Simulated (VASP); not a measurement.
# Zn2S (P-62m) in VASP: further runs, part 2 of 2

VASP 6.6.1. Earlier steps stand in the parts before.

### 4 Relaxation of cell and atoms, PBE

This run uses another cell than the first one, of 14.17 Å³/atom.

INCAR reads:

```
PREC = Accurate
ENCUT = 500
EDIFF = 1E-7
ISMEAR = 0
SIGMA = 0.1
LREAL = F
LASPH = T
NELM = 120
ALGO = Normal
ISIF = 3
LWAVE = F
LCHARG = F
GGA = PE
IBRION = 2
NSW = 90
EDIFFG = -0.04
GGA_COMPAT = F
NELMIN = 4
```

KPOINTS reads:

```
regular mesh
0
Gamma
  3 3 6
```

POSCAR reads:

```
Zn2S
1.0
    6.3149419028      0.0000000000      0.0000000000
   -3.1574709515      5.4689001113      0.0000000000
    0.0000000000      0.0000000000      3.6931184951
Zn S
6 3
Direct
    0.2560050000      0.0000000000      0.0000000000
    0.7439950000      0.7439950000      0.0000000000
    0.0000000000      0.2560050000      0.0000000000
    0.5890050000      0.0000000000      0.5000000000
    0.4109950000      0.4109950000      0.5000000000
    0.0000000000      0.5890050000      0.5000000000
    0.3333333333      0.6666666667      0.0000000000
    0.6666666667      0.3333333333      0.0000000000
    0.0000000000      0.0000000000      0.5000000000
```

Potentials or basis: VASP PAW PBE potentials, release 64 (Zn, S).

On the command line:

```bash
$ cat potpaw_PBE.64/Zn/POTCAR potpaw_PBE.64/S/POTCAR > POTCAR
$ mpirun -np 1 vasp_std > vasp.out
```

OUTCAR:

```text
PREC = Accurate
   ENCUT = 500
   EDIFF = 1E-7
   ISMEAR = 0
   LREAL = F
   LASPH = T
   NELM = 120
   ISIF = 3
   GGA = PE
   IBRION = 2
   NSW = 90
   EDIFFG = -0.04
   NELMIN = 4

 ion  position               nearest neighbor table
   1  0.256  0.000  0.000-   7 2.39   8 2.39   9 2.45   9 2.45   4 2.80   4 2.80   2 2.80   3 2.80
                             6 2.93   6 2.93   5 2.93   5 2.93
   2  0.744  0.744  0.000-   7 2.39   8 2.39   9 2.45   9 2.45   5 2.80   5 2.80   1 2.80   3 2.80
                             6 2.93   6 2.93   4 2.93   4 2.93
   3  0.000  0.256  0.000-   8 2.39   7 2.39   9 2.45   9 2.45   6 2.80   6 2.80   2 2.80   1 2.80
                             4 2.93   4 2.93   5 2.93   5 2.93
   4  0.589  0.000  0.500-   9 2.60   8 2.65   8 2.65   7 2.65   7 2.65   1 2.80   1 2.80   3 2.93
                             3 2.93   2 2.93   2 2.93
   5  0.411  0.411  0.500-   9 2.60   8 2.65   8 2.65   7 2.65   7 2.65   2 2.80   2 2.80   3 2.93
                             3 2.93   1 2.93   1 2.93
   6  0.000  0.589  0.500-   9 2.60   7 2.65   7 2.65   8 2.65   8 2.65   3 2.80   3 2.80   1 2.93
                             1 2.93   2 2.93   2 2.93
   7  0.333  0.667  0.000-   1 2.39   3 2.39   2 2.39   6 2.65   6 2.65   4 2.65   4 2.65   5 2.65
                             5 2.65
   8  0.667  0.333  0.000-   3 2.39   1 2.39   2 2.39   4 2.65   4 2.65   6 2.65   6 2.65   5 2.65
                             5 2.65
   9  0.000  0.000  0.500-   2 2.45   2 2.45   1 2.45   1 2.45   3 2.45   3 2.45   5 2.60   4 2.60
                             6 2.60

  LATTYP: Found a hexagonal cell.
 ALAT       =     6.3149419028
 C/A-ratio  =     0.5848222441

  Lattice vectors:

 A1 = (   6.3149419028,   0.0000000000,   0.0000000000)
 A2 = (  -3.1574709515,   5.4689001113,   0.0000000000)
 A3 = (   0.0000000000,   0.0000000000,   3.6931184951)

Analysis of symmetry for initial positions (statically):
=====================================================================
 Subroutine PRICEL returns:
 Original cell was already a primitive cell.

 Routine SETGRP: Setting up the symmetry group for a
 hexagonal supercell.

 Subroutine GETGRP returns: Found 12 space group operations
 (whereof 12 operations were pure point group operations)
 out of a pool of 24 trial point group operations.

[... 136 lines left out ...]
  volume/ion in A,a.u.               =      14.17        95.63
  Fermi-wavevector in a.u.,A,eV,Ry     =   1.457476  2.754231 28.901997  2.124237
  Thomas-Fermi vector in A             =   2.574273
   LORBIT       =      0    0 simple, 1 ext, 2 COOP (PROOUT), +10 PAW based schemes
   GGA     = PE    functional components
   LHFCALC =     F    Hartree Fock is set to
   AEXX    =    0.0000 exact exchange contribution
   IVDW    =     0    specifies the selected vdW correction
   LEPSILON=     F    determine dielectric tensor
   LRPA    =     F    only Hartree local field effects (RPA)
 conjugate gradient relaxation of ions
 non-spin polarized calculation
 Gauss-broadening in eV      SIGMA  =   0.10
  energy-cutoff  :      500.00
  volume of cell :      127.54
 maximum number of plane-waves:      3253
 NGX is ok and might be reduce to    48
   NGX = 23   NGY = 23   NGZ = 13

--------------------------------------- Ionic step        1  -------------------------------------------

 number of electron      90.0000046 magnetization

 Free energy of the ion-electron system (eV)
  ---------------------------------------------------
  ext. energy  EPLUGINS =         0.00000000
  ---------------------------------------------------
  free energy    TOTEN  =       -15.82681676 eV

  energy without entropy =      -15.80727087  energy(sigma->0) =      -15.81704382

 E-fermi :   6.1771     XC(G=0): -11.7497

 val. band max:        6.1140822430   @ k =   0.3333   0.3333   0.5000
 cond. band min:       6.1804647682   @ k =   0.3333   0.0000   0.5000
 fundamental gap:      0.0663825251
 Fermi energy:         6.1771009498

 k-point     1 :       0.0000    0.0000    0.0000
  band No.  band energies     occupation
      1     -10.1873      2.00000
      2      -9.0263      2.00000
      3      -8.5736      2.00000
      4      -2.9261      2.00000
      5      -2.9261      2.00000
      6      -2.8128      2.00000
[... 795 lines left out ...]
  FREE ENERGIE OF THE ION-ELECTRON SYSTEM (eV)
  ---------------------------------------------------
  free  energy   TOTEN  =       -17.6895009497 eV

  energy  without entropy=      -17.6663894885  energy(sigma->0) =      -17.67794522

[... ionic steps 4 to 17 ...]

--------------------------------------- Ionic step       18  -------------------------------------------

 number of electron      89.9999928 magnetization

------------------------ aborting loop because EDIFF is reached ----------------------------------------
[... 81 lines left out ...]
--------------------------------------- Ionic step       20  -------------------------------------------

 number of electron      89.9999902 magnetization

 Free energy of the ion-electron system (eV)
  ---------------------------------------------------
  ext. energy  EPLUGINS =         0.00000000
  ---------------------------------------------------
  free energy    TOTEN  =       -17.79569434 eV

  energy without entropy =      -17.76239550  energy(sigma->0) =      -17.77904492

 E-fermi :   3.9191     XC(G=0): -10.6385

 val. band max:        3.8975953993   @ k =   0.3333   0.0000   0.0000
 cond. band min:       3.9944072805   @ k =   0.3333   0.0000   0.1667
 fundamental gap:      0.0968118812
 Fermi energy:         3.9191089625

 k-point     1 :       0.0000    0.0000    0.0000
  band No.  band energies     occupation
      1     -10.5649      2.00000
      2      -9.9144      2.00000
      3      -9.7597      2.00000
      4      -3.9565      2.00000
      5      -3.9565      2.00000
      6      -3.8017      2.00000
[... 709 lines left out ...]
  FREE ENERGIE OF THE ION-ELECTRON SYSTEM (eV)
  ---------------------------------------------------
  free  energy   TOTEN  =       -17.7956943409 eV

  energy  without entropy=      -17.7623955021  energy(sigma->0) =      -17.77904492

 reached required accuracy - stopping structural energy minimisation
```

CONTCAR:

```text
Zn2S
   1.00000000000000
     7.0776694293020137   -0.0000000000147659    0.0000000000000000
    -3.5388347147758732    6.1294415254435091   -0.0000000000000000
     0.0000000000000000   -0.0000000000000000    3.6629456677199448
  Zn              S
     6     3
Direct
     0.2726460487540061    0.0000000000000010    0.0000000000000000
     0.7273539512459938    0.7273539512459951    0.0000000000000000
     0.0000000000000001    0.2726460487540037    0.0000000000000000
     0.5809904678389740    0.9999999999999997    0.5000000000000000
     0.4190095321610263    0.4190095321610256    0.5000000000000000
     0.0000000000000000    0.5809904678389748    0.5000000000000000
     0.3333333332999970    0.6666666667000030    0.0000000000000000
     0.6666666667000030    0.3333333332999970    0.0000000000000000
     0.0000000000000000    1.0000000000000000    0.5000000000000000

  0.00000000E+00  0.00000000E+00  0.00000000E+00
  0.00000000E+00  0.00000000E+00  0.00000000E+00
  0.00000000E+00  0.00000000E+00  0.00000000E+00
  0.00000000E+00  0.00000000E+00  0.00000000E+00
  0.00000000E+00  0.00000000E+00  0.00000000E+00
  0.00000000E+00  0.00000000E+00  0.00000000E+00
  0.00000000E+00  0.00000000E+00  0.00000000E+00
  0.00000000E+00  0.00000000E+00  0.00000000E+00
  0.00000000E+00  0.00000000E+00  0.00000000E+00
```

It took 30 min on 1 thread of Intel Xeon 8259CL, shared host; peak memory 0.27 GiB.

What came out:

| Property | Result |
| --- | --- |
| Free energy | -17.7957 eV |
| Relaxed volume | 17.66 Å³/atom |
| Relaxed cell | a = 7.078 Å, b = 7.078 Å, c = 3.663 Å, α = 90.00°, β = 90.00°, γ = 120.00° |
| Space group after relaxing (to 0.1 Å) | P-62m (No. 189) |
| Energy gained by relaxing | 218.8 meV/atom |
| Ionic steps | 20 |
| Pressure after relaxing | 0.0 GPa |
| Largest force after relaxing | 0.037 eV/Å |
| Band gap on the k mesh | zero (bands 45 and 46 overlap by 1.44 eV) |

Forces on the atoms (eV/Å):
```
Zn  -0.008  0.000  0.000
Zn   0.004  0.007  0.000
Zn   0.004 -0.007  0.000
Zn   0.037  0.000  0.000
Zn  -0.019 -0.032  0.000
Zn  -0.019  0.032  0.000
S    0.000  0.000  0.000
S    0.000  0.000  0.000
S    0.000  0.000  0.000
```

Step by step:
```csv
step,energy change (eV),largest force (eV/Å),pressure (GPa),volume (Å³)
1,0.0000,0.2627,21.91,127.54
2,-1.8310,0.3044,-1.84,166.76
3,-1.8627,0.2931,0.09,160.57
4,-1.8630,0.2946,-0.15,161.28
5,-1.8798,0.2420,-0.12,161.23
6,-1.9149,0.0891,-0.01,161.08
7,-1.9177,0.1874,0.40,160.71
8,-1.9258,0.0860,0.22,160.88
9,-1.9262,0.0573,0.18,160.92
10,-1.9343,0.0322,-0.27,161.88
11,-1.9380,0.0201,-1.56,164.68
12,-1.9417,0.0266,-0.91,163.23
13,-1.9447,0.0281,-0.90,163.10
14,-1.9524,0.0308,-0.93,162.73
15,-1.9590,0.0273,-0.97,161.92
16,-1.9647,0.0339,-0.59,160.72
17,-1.9679,0.0425,-0.10,159.21
18,-1.9680,0.0442,0.00,158.92
19,-1.9683,0.0424,-0.01,158.92
20,-1.9689,0.0372,0.00,158.91
```

Final structure:
```xyz
9
Lattice="7.0777 0.0000 0.0000 -3.5388 6.1294 0.0000 0.0000 0.0000 3.6629" Properties=species:S:1:pos:R:3 pbc="T T T"
Zn    1.9297    0.0000    0.0000
Zn    2.5740    4.4583    0.0000
Zn   -0.9648    1.6712    0.0000
Zn    0.5732    6.1294    1.8315
Zn    1.4828    2.5683    1.8315
Zn   -2.0560    3.5611    1.8315
S     0.0000    4.0863    0.0000
S     3.5388    2.0431    0.0000
S    -3.5388    6.1294    1.8315
```

Levels at points of the mesh, in eV from the Fermi level:
```tsv
k point	band 41	band 42	band 43	band 44	band 45	band 46	band 47	band 48	band 49	band 50
(0.00, 0.00, 0.00)	-3.08	-2.19	-1.80	0.66	1.36	1.36	1.52	1.52	2.39	2.77
(0.00, 0.00, 0.50)	-3.89	-3.89	-2.09	-2.09	-0.20	0.11	0.11	0.87	1.99	1.99
```

Caveat: the k points lie up to 0.34 Å⁻¹ apart in the final cell, too coarse for converged energies and pressures of a metal; the volume moved by over 15 % at a fixed basis, so the end points are rough.

### 5 Summary

```tsv
task	cell	gap on the mesh (eV)	pressure (GPa)	largest force (eV/Å)
single point	a = 7.081, b = 7.081, c = 3.661 Å, angles 90.0, 90.0, 120.0°, 9 atoms, atomic positions A	none	0.0	0.01
single point	a = 6.315, b = 6.315, c = 3.693 Å, angles 90.0, 90.0, 120.0°, 9 atoms, atomic positions B	none	21.8	0.26
relaxation of cell and atoms	relaxed from a = 6.315, b = 6.315, c = 3.693 Å, angles 90.0, 90.0, 120.0°, 9 atoms, atomic positions B	none	0.0	0.04
```

Alike in all rows: level PBE; potentials or basis VASP PAW PBE potentials, release 64 (Zn, S); no spin polarisation; k mesh 3 × 3 × 6; cutoff (eV) 500; smearing gaussian 0.1 eV.

Caveats: some runs use coarse meshes; the volume moved by over 15 % at a fixed basis, so the end points are rough (at least some runs).

Total energies depend on the potentials used, so only differences within one code and one set of settings carry meaning.
